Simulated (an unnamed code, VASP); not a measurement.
**NiO2: VASP beside the unnamed code**

File INCAR:

```
SYSTEM = NiO2
  PREC = Accurate
  ENCUT = 700
  EDIFF = 1E-6
  ISMEAR = 0
  SIGMA = 0.05
  LREAL = .FALSE.
  LASPH = .TRUE.
  NELM = 120
  ALGO = Normal
  ISIF = 2
  LWAVE = .FALSE.
  LCHARG = .FALSE.
  GGA = PS
  NBANDS = 22
  GGA_COMPAT = .FALSE.
```

Contents of KPOINTS:

```
Automatic mesh
0
G
  12 12 6
  0 0 0
```

The input POSCAR:

```
NiO2
1.0
    2.8419904474      0.0000000000      0.0000000000
   -1.4209952237      2.4612359247      0.0000000000
    0.0000000000      0.0000000000      4.7717019612
Ni O
1 2
Direct
    0.0000000000      0.0000000000      0.5000000000
    0.6666666667      0.3333333333      0.6876599244
    0.3333333333      0.6666666667      0.3123400756
```

Input for the unnamed code:

```yaml
crystal:
  lattice:
    - [2.8419904474, 0.0, 0.0]
    - [-1.4209952237, 2.4612359247, 0.0]
    - [0.0, 0.0, 4.7717019612]
  atoms:
    - { symbol: Ni, position: [0.0, 0.0, 0.5] }
    - { symbol: O, position: [0.6666666667, 0.3333333333, 0.6876599244] }
    - { symbol: O, position: [0.3333333333, 0.6666666667, 0.3123400756] }
basis:
  ecutwfc: 520.0
kpoints:
  mp_grid: { grid: [12, 12, 6] }
hamiltonian:
  xc: pbesol
scf:
  occupations: { method: gaussian, width: 0.05 }
output:
  forces: true
  stress: true
  eigenvalues: true
```

Alike in both runs: task single point; functional PBEsol; k mesh 12 × 12 × 6; occupations gaussian, width 0.05 eV; no spin polarisation.

|  | VASP | unnamed code |
| --- | --- | --- |
| version | VASP 6.6.1 | unnamed code |
| potentials or method | VASP PAW PBE potentials, release 64 (Ni_sv_GW, O) | scalar-relativistic, plane waves, PAW |
| plane-wave cutoff (eV) | 700 | 520 |
| valence electrons in the cell | 30 | 30 |

VASP gave:

```
gap on the k mesh at the Fermi level (eV)                     : 0.94
least direct gap on the mesh (eV)                             : 1.23
pressure (GPa)                                                : -3.4
traceless stress, the component that is largest in VASP (GPa) : 4.92
rms of the force components (eV/Å)                            : 0.111
```

Estimate the unnamed code's values.

gap on the k mesh at the Fermi level (eV): 0.95; least direct gap on the mesh (eV): 1.24; pressure (GPa): -3.6; traceless stress, the component that is largest in VASP (GPa): 5.36; rms of the force components (eV/Å): 0.097.

VASP's potentials were made for PBE, not for PBEsol. Atom by atom the forces differ by 0.015 eV/Å (rms over components).

Time and hardware:

- unnamed code: 5.6 s of wall time on 1 thread of an Intel Xeon Platinum 8375C (Ice Lake), started by `dft run input.yaml --threads 1 --pin off --max-ram 2048MiB --backend cpu --events-out ev --progress --plain --runs-dir out`.

Each run was timed once on a host shared with other jobs, which can slow it. A run may also have computed things that aren't shown. The unnamed code was a development build.
